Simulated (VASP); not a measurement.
# K27Br26Cl (a cell with a defect) in VASP: notebook, part 2 of 2

VASP 6.6.1.

### 3 Electric field gradients, RPBE

Input file INCAR:

```
ALGO     = Normal         # electronic algorithm
EDIFF    = 1E-8           # SCF threshold, eV
ENCUT    = 520            # plane-wave cutoff, eV
GGA      = RP             # functional
ISIF     = 2              # what is computed and relaxed
ISMEAR   = -1             # smearing method
LASPH    = True           # aspherical terms in the spheres
LCHARG   = False          # write CHGCAR
LEFG     = True         
LREAL    = Auto         
LUSENCCL = False        
LWAVE    = False          # write WAVECAR
NBANDS   = 249            # bands
NELECT   = 431.0        
NELM     = 60             # most SCF steps
PREC     = Accurate       # precision mode
SIGMA    = 0.01           # smearing width, eV
```

Input file KPOINTS:

```
k-points
0
Gamma
  2 2 2
```

Input file POSCAR:

```
K27Br26Cl
1.0
    0.0000000000      9.9000000000      9.9000000000
    9.9000000000      0.0000000000      9.9000000000
    9.9000000000      9.9000000000      0.0000000000
K Cl Br
27 1 26
Direct
    0.0000000000      0.0000000000      0.0000000000
    0.0000000000      0.0000000000      0.3333333333
    0.0000000000      0.0000000000      0.6666666667
    0.0000000000      0.3333333333      0.0000000000
    0.0000000000      0.3333333333      0.3333333333
    0.0000000000      0.3333333333      0.6666666667
    0.0000000000      0.6666666667      0.0000000000
    0.0000000000      0.6666666667      0.3333333333
    0.0000000000      0.6666666667      0.6666666667
    0.3333333333      0.0000000000      0.0000000000
    0.3333333333      0.0000000000      0.3333333333
    0.3333333333      0.0000000000      0.6666666667
    0.3333333333      0.3333333333      0.0000000000
    0.3333333333      0.3333333333      0.3333333333
    0.3333333333      0.3333333333      0.6666666667
    0.3333333333      0.6666666667      0.0000000000
    0.3333333333      0.6666666667      0.3333333333
    0.3333333333      0.6666666667      0.6666666667
    0.6666666667      0.0000000000      0.0000000000
    0.6666666667      0.0000000000      0.3333333333
    0.6666666667      0.0000000000      0.6666666667
    0.6666666667      0.3333333333      0.0000000000
    0.6666666667      0.3333333333      0.3333333333
    0.6666666667      0.3333333333      0.6666666667
    0.6666666667      0.6666666667      0.0000000000
    0.6666666667      0.6666666667      0.3333333333
    0.6666666667      0.6666666667      0.6666666667
    0.1666666667      0.1666666667      0.1666666667
    0.1666666667      0.1666666667      0.5000000000
    0.1666666667      0.1666666667      0.8333333333
    0.1666666667      0.5000000000      0.1666666667
    0.1666666667      0.5000000000      0.5000000000
    0.1666666667      0.5000000000      0.8333333333
    0.1666666667      0.8333333333      0.1666666667
    0.1666666667      0.8333333333      0.5000000000
    0.1666666667      0.8333333333      0.8333333333
    0.5000000000      0.1666666667      0.1666666667
    0.5000000000      0.1666666667      0.5000000000
    0.5000000000      0.1666666667      0.8333333333
    0.5000000000      0.5000000000      0.1666666667
    0.5000000000      0.5000000000      0.5000000000
    0.5000000000      0.5000000000      0.8333333333
    0.5000000000      0.8333333333      0.1666666667
    0.5000000000      0.8333333333      0.5000000000
    0.5000000000      0.8333333333      0.8333333333
    0.8333333333      0.1666666667      0.1666666667
    0.8333333333      0.1666666667      0.5000000000
    0.8333333333      0.1666666667      0.8333333333
    0.8333333333      0.5000000000      0.1666666667
    0.8333333333      0.5000000000      0.5000000000
    0.8333333333      0.5000000000      0.8333333333
    0.8333333333      0.8333333333      0.1666666667
    0.8333333333      0.8333333333      0.5000000000
    0.8333333333      0.8333333333      0.8333333333
```

Potentials or basis: VASP PAW PBE potentials, release 64 (K_sv, Cl, Br).

Started as:

```
$ cat potpaw_PBE.64/K_sv/POTCAR potpaw_PBE.64/Cl/POTCAR potpaw_PBE.64/Br/POTCAR > POTCAR
$ mpirun -np 1 vasp_std > vasp.out
```

OUTCAR:

```text
EDIFF = 1E-8
   ENCUT = 520
   GGA = RP
   ISIF = 2
   ISMEAR = -1
   LASPH = True
   LREAL = Auto
   NELECT = 431.0
   NELM = 60
   PREC = Accurate

 ion  position               nearest neighbor table
   1  0.000  0.000  0.000-  30 3.30  34 3.30  36 3.30  46 3.30  48 3.30  52 3.30
   2  0.000  0.000  0.333-  34 3.30  46 3.30  35 3.30  47 3.30  53 3.30
   3  0.000  0.000  0.667-  36 3.30  48 3.30  29 3.30  47 3.30  35 3.30  54 3.30
   4  0.000  0.333  0.000-  30 3.30  46 3.30  33 3.30  49 3.30  51 3.30
   5  0.000  0.333  0.333-  47 3.30  49 3.30  29 3.30  31 3.30  50 3.30
   6  0.000  0.333  0.667-  29 3.30  30 3.30  48 3.30  51 3.30  50 3.30  32 3.30
   7  0.000  0.667  0.000-  36 3.30  52 3.30  31 3.30  49 3.30  33 3.30  54 3.30
   8  0.000  0.667  0.333-  31 3.30  34 3.30  52 3.30  53 3.30  32 3.30  50 3.30
   9  0.000  0.667  0.667-  54 3.30  35 3.30  33 3.30  51 3.30  53 3.30  32 3.30
  10  0.333  0.000  0.000-  30 3.30  34 3.30  39 3.30  43 3.30  45 3.30
  11  0.333  0.000  0.333-  35 3.30  43 3.30  37 3.30  29 3.30  44 3.30
  12  0.333  0.000  0.667-  29 3.30  30 3.30  36 3.30  45 3.30  44 3.30  38 3.30
  13  0.333  0.333  0.000-  33 3.30  39 3.30  37 3.30  31 3.30  42 3.30
  14  0.333  0.333  0.333-  29 3.30  31 3.30  37 3.30  32 3.30  38 3.30  40 3.30
  15  0.333  0.333  0.667-  30 3.30  32 3.30  33 3.30  38 3.30  39 3.30  41 3.30
  16  0.333  0.667  0.000-  31 3.30  34 3.30  36 3.30  45 3.30  42 3.30  40 3.30
  17  0.333  0.667  0.333-  34 3.30  32 3.30  35 3.30  40 3.30  43 3.30  41 3.30
  18  0.333  0.667  0.667-  36 3.30  35 3.30  33 3.30  42 3.30  44 3.30  41 3.30
  19  0.667  0.000  0.000-  48 3.30  52 3.30  43 3.30  37 3.30  39 3.30  54 3.30
[... 1089 lines left out ...]
   1      -0.000     0.000    -0.000    -0.001    -0.001    -0.001
   2      -0.362    -0.362     0.724     0.000     0.000     0.000
   3      -0.000    -0.000     0.000    -0.001     0.001     0.001
   4      -0.362     0.724    -0.362     0.000     0.000     0.000
   5       0.724    -0.362    -0.362     0.000     0.000     0.000
   6      -0.040    -0.040     0.080    -0.003     0.000     0.000
[... 46 lines left out ...]
  53       0.476     0.476    -0.951     0.001     0.001     0.001
  54      -0.000    -0.000    -0.000     0.040     0.040     0.040
---------------------------------------------------------------------

 Electric field gradients after diagonalization (V/A^2)
 (convention: |V_zz| > |V_xx| > |V_yy|)
----------------------------------------------------------------------
 ion       V_xx      V_yy      V_zz     asymmetry (V_yy - V_xx)/ V_zz
----------------------------------------------------------------------
   1       0.001     0.001    -0.001       0.000
   2      -0.362    -0.362     0.724       0.000
   3       0.001     0.001    -0.002       0.208
   4      -0.362    -0.362     0.724       0.000
   5      -0.362    -0.362     0.724       0.000
   6      -0.043    -0.038     0.080       0.065
[... 46 lines left out ...]
  53       0.476     0.475    -0.951       0.001
  54      -0.040    -0.040     0.081       0.000
----------------------------------------------------------------------

           NMR quadrupolar parameters

 Cq : quadrupolar parameter    Cq=e*Q*V_zz/h
 eta: asymmetry parameters     (V_yy - V_xx)/ V_zz
 Q  : nuclear electric quadrupole moment in mb (millibarn)
----------------------------------------------------------------------
 ion       Cq(MHz)       eta       Q (mb)
----------------------------------------------------------------------
   1      -0.000       0.000       1.000
   2       0.002       0.000       1.000
   3      -0.000       0.208       1.000
   4       0.002       0.000       1.000
   5       0.002       0.000       1.000
   6       0.000       0.065       1.000
[... 46 lines left out ...]
  53      -0.002       0.001       1.000
  54       0.000       0.000       1.000
----------------------------------------------------------------------
```

OSZICAR:

```text
N       E                     dE             d eps       ncg     rms          rms(c)
DAV:   1     0.369580621172E+04    0.36958E+04   -0.18961E+05  1494   0.150E+03
DAV:   2     0.212084301440E+03   -0.34837E+04   -0.34102E+04  1881   0.393E+02
DAV:   3    -0.146916723765E+03   -0.35900E+03   -0.35813E+03  1884   0.109E+02
[... 15 lines left out ...]
DAV:  19    -0.157209544411E+03   -0.71798E-06   -0.16130E-07  1356   0.776E-04    0.367E-04
DAV:  20    -0.157209544463E+03   -0.52250E-07   -0.20575E-08  1244   0.251E-04    0.318E-04
DAV:  21    -0.157209544491E+03   -0.27447E-07   -0.48806E-09  1028   0.136E-04    0.347E-04
DAV:  22    -0.157209544535E+03   -0.44349E-07   -0.23399E-09   963   0.976E-05    0.277E-04
DAV:  23    -0.157209544528E+03    0.68594E-08   -0.90782E-10   897   0.584E-05
   1 F= -.15720954E+03 E0= -.15720396E+03  d E =-.111766E-01
```

stdout:

```text
Offloading initialized ...    1 GPUs detected
 POSCAR found type information on POSCAR K ClBr
 POSCAR found :  3 types and      54 ions
 scaLAPACK will be used selectively (only on CPU)
 -----------------------------------------------------------------------------
|                                                                             |
|                                                                             |
|     You enforced a specific xc type in the INCAR file but a different       |
|     I HOPE YOU KNOW WHAT YOU ARE DOING!                                     |
|                                                                             |
 -----------------------------------------------------------------------------

 LDA part: xc-table for (Slater+PW92), standard interpolation
 POSCAR, INCAR and KPOINTS ok, starting setup
 FFT: planning ... GRIDC
 FFT: planning ... GRID_SOFT
 FFT: planning ... GRID
 WAVECAR not read
 entering main loop
 the old and the new charge density differ
 old charge density:   432.00000 new  430.99999
    0.149E+01
ion   1

ion   2

ion   3

ion   4

ion   5

ion   6

ion   7

ion   8

ion   9

ion  10

ion  11

ion  12

ion  13

ion  14

ion  15

ion  16

ion  17

ion  18

ion  19

ion  20

ion  21

ion  22

ion  23

ion  24

ion  25

ion  26

ion  27

ion  28

ion  29

ion  30

ion  31

ion  32

ion  33

ion  34

ion  35

ion  36

ion  37

ion  38

ion  39

ion  40

ion  41

ion  42

ion  43

ion  44

ion  45

ion  46

ion  47

ion  48

ion  49

ion  50

ion  51

ion  52

ion  53

ion  54
```

Run time: 4.3 min. Hardware: 1 × NVIDIA H100 80GB with 1 thread of Intel Xeon 8481C, shared host; peak memory 2.7 GiB.

Results:

- Free energy: -157.2095 eV
- Largest force: 0.154 eV/Å
- Largest electric field gradient by atom: K +0.0, +0.7, -0.0, +0.1 (each value once); Cl -0.0; Br -2.8, +0.1, -1.0 (each value once) V/Å²

Forces in eV/Å, atoms in the order of the input:
```
K    0.002  0.002  0.002
K    0.000  0.000  0.154
K   -0.002 -0.002  0.002
K    0.000  0.154  0.000
K   -0.154  0.000  0.000
K   -0.001  0.001  0.000
K   -0.002  0.002 -0.002
K   -0.001  0.000  0.001
K    0.000  0.001  0.001
K    0.154  0.000  0.000
K    0.000 -0.154  0.000
K    0.001 -0.001  0.000
K    0.000  0.000 -0.154
K   -0.002 -0.002 -0.002
K    0.002  0.002 -0.002
K    0.001  0.000 -0.001
K    0.002 -0.002  0.002
K    0.000 -0.001 -0.001
K    0.002 -0.002 -0.002
K    0.000 -0.001  0.001
K    0.001  0.000  0.001
K    0.000  0.001 -0.001
K   -0.002  0.002  0.002
K   -0.001  0.000 -0.001
K    0.001  0.001  0.000
K   -0.001 -0.001  0.000
K    0.000  0.000  0.000
Cl   0.000  0.000  0.000
Br   0.002  0.002  0.000
Br  -0.002 -0.002  0.000
Br   0.002  0.000  0.002
Br   0.000  0.000  0.000
Br   0.000 -0.002  0.002
Br  -0.002  0.000 -0.002
Br   0.000  0.002 -0.002
Br   0.000  0.000  0.000
Br   0.000  0.002  0.002
Br   0.000  0.000  0.000
Br  -0.002  0.000  0.002
Br   0.000  0.000  0.000
Br   0.000  0.000  0.000
Br   0.000  0.000  0.001
Br  -0.002  0.002  0.000
Br   0.000  0.001  0.000
Br  -0.001  0.000  0.000
Br   0.000 -0.002 -0.002
Br   0.002  0.000 -0.002
Br   0.000  0.000  0.000
Br   0.002 -0.002  0.000
Br   0.001  0.000  0.000
Br   0.000 -0.001  0.000
Br   0.000  0.000  0.000
Br   0.000  0.000 -0.001
Br   0.000  0.000  0.000
```

Electric field gradients, principal values (V/Å²):
| atom | least | middle | greatest (by size) |
| --- | --- | --- | --- |
| 1 K | -0.001 | 0.001 | 0.001 |
| 2 K | -0.362 | -0.362 | 0.724 |
| 3 K | 0.001 | 0.001 | -0.002 |
| 4 K | -0.362 | -0.362 | 0.724 |
| 5 K | -0.362 | -0.362 | 0.724 |
| 6 K | -0.038 | -0.043 | 0.080 |
| 7 K | 0.001 | 0.001 | -0.002 |
| 8 K | -0.038 | -0.043 | 0.080 |
| 9 K | -0.037 | -0.043 | 0.080 |
| 10 K | -0.362 | -0.362 | 0.724 |
| 11 K | -0.362 | -0.362 | 0.724 |
| 12 K | -0.038 | -0.043 | 0.080 |
| 13 K | -0.362 | -0.362 | 0.724 |
| 14 K | -0.001 | 0.001 | 0.001 |
| 15 K | 0.001 | 0.001 | -0.002 |
| 16 K | -0.038 | -0.043 | 0.080 |
| 17 K | 0.001 | 0.001 | -0.002 |
| 18 K | -0.037 | -0.043 | 0.080 |
| 19 K | 0.001 | 0.001 | -0.002 |
| 20 K | -0.038 | -0.043 | 0.080 |
| 21 K | -0.037 | -0.043 | 0.080 |
| 22 K | -0.038 | -0.043 | 0.080 |
| 23 K | 0.001 | 0.001 | -0.002 |
| 24 K | -0.037 | -0.043 | 0.080 |
| 25 K | -0.037 | -0.043 | 0.080 |
| 26 K | -0.037 | -0.043 | 0.080 |
| 27 K | 0.000 | 0.000 | 0.000 |
| 28 Cl | 0.001 | 0.001 | -0.002 |
| 29 Br | 1.180 | 1.659 | -2.839 |
| 30 Br | 1.180 | 1.659 | -2.839 |
| 31 Br | 1.180 | 1.659 | -2.839 |
| 32 Br | -0.039 | -0.040 | 0.079 |
| 33 Br | 1.181 | 1.659 | -2.840 |
| 34 Br | 1.180 | 1.659 | -2.839 |
| 35 Br | 1.181 | 1.659 | -2.840 |
| 36 Br | -0.039 | -0.040 | 0.079 |
| 37 Br | 1.180 | 1.659 | -2.839 |
| 38 Br | -0.039 | -0.040 | 0.079 |
| 39 Br | 1.181 | 1.659 | -2.840 |
| 40 Br | -0.039 | -0.040 | 0.079 |
| 41 Br | -0.040 | -0.040 | 0.081 |
| 42 Br | 0.475 | 0.476 | -0.951 |
| 43 Br | 1.181 | 1.659 | -2.840 |
| 44 Br | 0.475 | 0.476 | -0.951 |
| 45 Br | 0.475 | 0.476 | -0.951 |
| 46 Br | 1.180 | 1.659 | -2.839 |
| 47 Br | 1.181 | 1.659 | -2.840 |
| 48 Br | -0.039 | -0.040 | 0.079 |
| 49 Br | 1.181 | 1.659 | -2.840 |
| 50 Br | 0.475 | 0.476 | -0.951 |
| 51 Br | 0.475 | 0.476 | -0.951 |
| 52 Br | -0.039 | -0.040 | 0.079 |
| 53 Br | 0.475 | 0.476 | -0.951 |
| 54 Br | -0.040 | -0.040 | 0.081 |

Caveat: the cell carries a net charge on a neutralising background, which shifts energy and pressure; without QUAD_EFG the Cq values of the log hold for a quadrupole moment of 1 mb, not for the nuclei; the PAW data sets were made with another functional, which shifts forces and pressure a little; an odd number of electrons without spin polarisation forces a metal; a magnetic or distorted state may lie lower.
